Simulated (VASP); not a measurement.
# SnSe in VASP: single point with LDA

Aim: the single point of SnSe with LDA.

Everything below comes from runs of VASP 6.6.1. Logs are shortened: lines on timing, memory, paths and dates and some standing lists are left out, and cuts for length are marked.

## (1) The cell of the first run

The cell holds a slab with vacuum, 4 atoms: a = 4.285 Å, b = 4.285 Å, c = 10.991 Å, α = 90.00°, β = 90.00°, γ = 90.00°.

## (2) Single point, LDA

Input file INCAR:

```
SYSTEM = SnSe
  PREC = Accurate
  ENCUT = 500
  EDIFF = 1E-6
  ISMEAR = 0
  SIGMA = 0.01
  LREAL = .FALSE.
  LASPH = .TRUE.
  NELM = 120
  ALGO = Normal
  ISIF = 2
  LWAVE = .FALSE.
  LCHARG = .TRUE.
  GGA = CA
  LELF = .TRUE.
  LVHAR = .TRUE.
  NBANDS = 28
  GGA_COMPAT = .FALSE.
```

Input file KPOINTS:

```
Automatic mesh
0
G
  6 6 2
  0 0 0
```

Input file POSCAR:

```
SnSe
1.0
    4.2853270000      0.0000000000      0.0000000000
    0.0000000000      4.2853270000      0.0000000000
    0.0000000000      0.0000000000     10.9906920000
Sn Se
2 2
Direct
    0.5000000000      0.0000000000      0.3722290000
    0.0000000000      0.5000000000      0.6277710000
    0.5000000000      0.0000000000      0.6160390000
    0.0000000000      0.5000000000      0.3839610000
```

Potentials or basis: VASP PAW LDA potentials, release 64 (Sn_d, Se).

The run is started by

```sh
> cat potpaw_LDA.64/Sn_d/POTCAR potpaw_LDA.64/Se/POTCAR > POTCAR
> mpirun -np 1 vasp_std > vasp.out
```

OUTCAR:

```text
SYSTEM = SnSe
   PREC = Accurate
   ENCUT = 500
   EDIFF = 1E-6
   ISMEAR = 0
   LREAL = .FALSE.
   LASPH = .TRUE.
   NELM = 120
   ISIF = 2
   GGA = CA

 ion  position               nearest neighbor table
   1  0.500  0.000  0.372-   3 2.68   4 3.03   4 3.03   4 3.03   4 3.03
   2  0.000  0.500  0.628-   4 2.68   3 3.03   3 3.03   3 3.03   3 3.03
   3  0.500  0.000  0.616-   1 2.68   2 3.03   2 3.03   2 3.03   2 3.03
   4  0.000  0.500  0.384-   2 2.68   1 3.03   1 3.03   1 3.03   1 3.03

  LATTYP: Found a simple tetragonal cell.
 ALAT       =     4.2853270000
 C/A-ratio  =     2.5647265658

  Lattice vectors:

 A1 = (   4.2853270000,   0.0000000000,   0.0000000000)
 A2 = (   0.0000000000,   4.2853270000,   0.0000000000)
 A3 = (   0.0000000000,   0.0000000000,  10.9906920000)

Analysis of symmetry for initial positions (statically):
=====================================================================
 Subroutine PRICEL returns:
 Original cell was already a primitive cell.

 Routine SETGRP: Setting up the symmetry group for a
 simple tetragonal supercell.

 Subroutine GETGRP returns: Found 16 space group operations
 (whereof  8 operations were pure point group operations)
 out of a pool of 16 trial point group operations.

The static configuration has the point symmetry D_2d.
 The point group associated with its full space group is D_4h.

Analysis of symmetry for dynamics (positions and initial velocities):
=====================================================================
 Subroutine PRICEL returns:
 Original cell was already a primitive cell.

 Routine SETGRP: Setting up the symmetry group for a
 simple tetragonal supercell.

 Subroutine GETGRP returns: Found 16 space group operations
 (whereof  8 operations were pure point group operations)
 out of a pool of 16 trial point group operations.

The dynamic configuration has the point symmetry D_2d.
 The point group associated with its full space group is D_4h.

 Subroutine INISYM returns: Found 16 space group operations
 (whereof  8 operations are pure point group operations),
 and found     1 'primitive' translations

----------------------------------------------------------------------------------------

                                     Primitive cell

  volume of cell :     201.8334

  direct lattice vectors                    reciprocal lattice vectors
     4.285327000  0.000000000  0.000000000     0.233354421  0.000000000  0.000000000
[... 84 lines left out ...]
   NELM   =    120;   NELMIN=  2; NELMDL= -5     # of ELM steps
   EDIFF  = 0.1E-05   stopping-criterion for ELM
   LREAL  =      F    real-space projection
   EDIFFG = 0.1E-04   stopping-criterion for IOM
   NSW    =      0    number of steps for IOM
   IBRION =     -1    ionic relax: 0-MD 1-quasi-New 2-CG
   NFREE  =      0    steps in history (QN), initial steepest desc. (CG)
   ISIF   =      2    stress and relaxation
   ISYM   =      2    0-nonsym 1-usesym 2-fastsym
   POTIM  = 0.5000    time-step for ionic-motion
   TEBEG  =    0.0;   TEEND  =   0.0 temperature during run
   PSTRESS=    0.0 pullay stress
   NELECT =      40.0000    total number of electrons
   NUPDOWN=      -1.0000    fix difference up-down
   EMIN   =  10.00;   EMAX   =-10.00  energy-range for DOS
   EFERMI =   0.00;   METHOD = LEGACY
   ISMEAR =     0;   SIGMA  =   0.01  broadening in eV -4-tet -1-fermi 0-gaus
   EFERMI_NEDOS =   21; number of points for ismear=-14 and -15
   IALGO  =     38    algorithm
   IMIX   =      4    mixing-type and parameters
     AMIX     =   0.40;   BMIX     =  1.00
     AMIX_MAG =   1.60;   BMIX_MAG =  1.00
  volume/ion in A,a.u.               =      50.46       340.51
  Fermi-wavevector in a.u.,A,eV,Ry     =   0.954473  1.803693 12.395173  0.911020
  Thomas-Fermi vector in A             =   2.083223
   LORBIT       =      0    0 simple, 1 ext, 2 COOP (PROOUT), +10 PAW based schemes
   GGA     = CA    functional components
   LHFCALC =     F    Hartree Fock is set to
   AEXX    =    0.0000 exact exchange contribution
   IVDW    =     0    specifies the selected vdW correction
   LEPSILON=     F    determine dielectric tensor
   LRPA    =     F    only Hartree local field effects (RPA)
 non-spin polarized calculation
 Gauss-broadening in eV      SIGMA  =   0.01
  energy-cutoff  :      500.00
  volume of cell :      201.83
 maximum number of plane-waves:      5150
 NGX is ok and might be reduce to    32

 number of electron      40.0000033 magnetization

 Free energy of the ion-electron system (eV)
  ---------------------------------------------------
  ext. energy  EPLUGINS =         0.00000000
  ---------------------------------------------------
  free energy    TOTEN  =       -18.43200519 eV

  energy without entropy =      -18.43200519  energy(sigma->0) =      -18.43200519

 E-fermi :   0.4674     XC(G=0):  -6.2348

 val. band max:        0.3957077659   @ k =   0.3333   0.0000   0.5000
 cond. band min:       1.8488153384   @ k =   0.3333   0.0000   0.5000
 fundamental gap:      1.4531075725
 Fermi energy:         0.4673912916

 k-point     1 :       0.0000    0.0000    0.0000
  band No.  band energies     occupation
      1     -20.5590      2.00000
      2     -20.5536      2.00000
      3     -20.5534      2.00000
      4     -20.5518      2.00000
      5     -20.5465      2.00000
      6     -20.5233      2.00000
[... 609 lines left out ...]
     27       6.8577      0.00000
     28       6.8577      0.00000

------------------------ aborting loop because EDIFF is reached ----------------------------------------

  FORCE on cell =-STRESS in cart. coord.  units (eV):
  Direction    XX          YY          ZZ          XY          YZ          ZX
  --------------------------------------------------------------------------------------
  -------------------------------------------------------------------------------------
  Total       -2.2012598     -2.2012598     -0.6984493      0.0000000      0.0000000      0.0000000
  in kB      -17.4738624    -17.4738624     -5.5443733      0.0000000      0.0000000      0.0000000
  external PRESSURE =     -13.4973661 kB  Pullay stress =       0.0000000 kB

 VOLUME and BASIS-vectors are now :
 -----------------------------------------------------------------------------
  energy-cutoff  :      500.00
  volume of cell :      201.83
      direct lattice vectors                 reciprocal lattice vectors
     4.285327000  0.000000000  0.000000000     0.233354421  0.000000000  0.000000000
     0.000000000  4.285327000  0.000000000     0.000000000  0.233354421  0.000000000
     0.000000000  0.000000000 10.990692000     0.000000000  0.000000000  0.090986082

 POSITION                                       TOTAL-FORCE (eV/Angst)
 -----------------------------------------------------------------------------------
      2.14266      0.00000      4.09105         0.000000     -0.000000      0.219256
      0.00000      2.14266      6.89964        -0.000000     -0.000000     -0.219256
      2.14266      0.00000      6.77069        -0.000000      0.000000     -0.021591
      0.00000      2.14266      4.22000        -0.000000      0.000000      0.021591
 -----------------------------------------------------------------------------------
    total drift:                                0.000000      0.000000     -0.000000

  FREE ENERGIE OF THE ION-ELECTRON SYSTEM (eV)
  ---------------------------------------------------
  free  energy   TOTEN  =       -18.4320051929 eV

  energy  without entropy=      -18.4320051929  energy(sigma->0) =      -18.43200519
```

OSZICAR:

```text
N       E                     dE             d eps       ncg     rms          rms(c)
DAV:   1     0.339305452362E+03    0.33931E+03   -0.18240E+04  1196   0.142E+03
DAV:   2     0.283464077032E+02   -0.31096E+03   -0.30291E+03  1192   0.362E+02
DAV:   3    -0.167810369624E+02   -0.45127E+02   -0.44271E+02  1384   0.144E+02
DAV:   4    -0.189101569136E+02   -0.21291E+01   -0.21213E+01  1300   0.333E+01
DAV:   5    -0.189715987053E+02   -0.61442E-01   -0.61431E-01  1540   0.604E+00    0.465E+00
DAV:   6    -0.184796974513E+02    0.49190E+00   -0.11041E+00  1536   0.536E+00    0.286E+00
DAV:   7    -0.184462198826E+02    0.33478E-01   -0.27337E-01  1372   0.201E+00    0.118E+00
DAV:   8    -0.184330525544E+02    0.13167E-01   -0.31101E-02  1408   0.109E+00    0.233E-01
DAV:   9    -0.184298128324E+02    0.32397E-02   -0.60324E-03  1284   0.439E-01    0.112E-01
DAV:  10    -0.184292443097E+02    0.56852E-03   -0.25410E-03  1208   0.189E-01    0.473E-02
DAV:  11    -0.184304251901E+02   -0.11809E-02   -0.11157E-03  1320   0.107E-01    0.579E-02
DAV:  12    -0.184318131818E+02   -0.13880E-02   -0.49571E-04  1348   0.780E-02    0.208E-02
DAV:  13    -0.184319289291E+02   -0.11575E-03   -0.37225E-05  1156   0.271E-02    0.117E-02
DAV:  14    -0.184319995020E+02   -0.70573E-04   -0.17026E-05  1080   0.142E-02    0.294E-03
DAV:  15    -0.184320030021E+02   -0.35001E-05   -0.14526E-06  1064   0.972E-03    0.115E-03
DAV:  16    -0.184320051634E+02   -0.21613E-05   -0.82674E-07   956   0.371E-03    0.139E-03
DAV:  17    -0.184320051929E+02   -0.29456E-07   -0.74235E-08   900   0.168E-03
   1 F= -.18432005E+02 E0= -.18432005E+02  d E =-.155320E-25
```

stdout:

```text
POSCAR found type information on POSCAR SnSe
 POSCAR found :  2 types and       4 ions
 scaLAPACK will be used
 LDA part: xc-table for (Slater(with rela. corr.)+CA(PZ))
 , standard interpolation
 POSCAR, INCAR and KPOINTS ok, starting setup
 FFT: planning ... GRIDC
 FFT: planning ... GRID_SOFT
 FFT: planning ... GRID
 WAVECAR not read
 entering main loop
```

It took 57 s on 1 thread of Intel Xeon Platinum 8488C (Sapphire Rapids), shared host; peak memory 0.27 GiB.

Results:

* Free energy: -18.4320 eV
* Largest force: 0.219 eV/Å
* Band gap on the k mesh: 1.45 eV

Forces in eV/Å, atoms in the order of the input:
```
Sn   0.000  0.000  0.219
Sn   0.000  0.000 -0.219
Se   0.000  0.000 -0.022
Se   0.000  0.000  0.022
```

Caveat: there is no dipole correction, which matters where the two faces differ; spin-orbit coupling is left out, which moves the levels of the heavy elements.
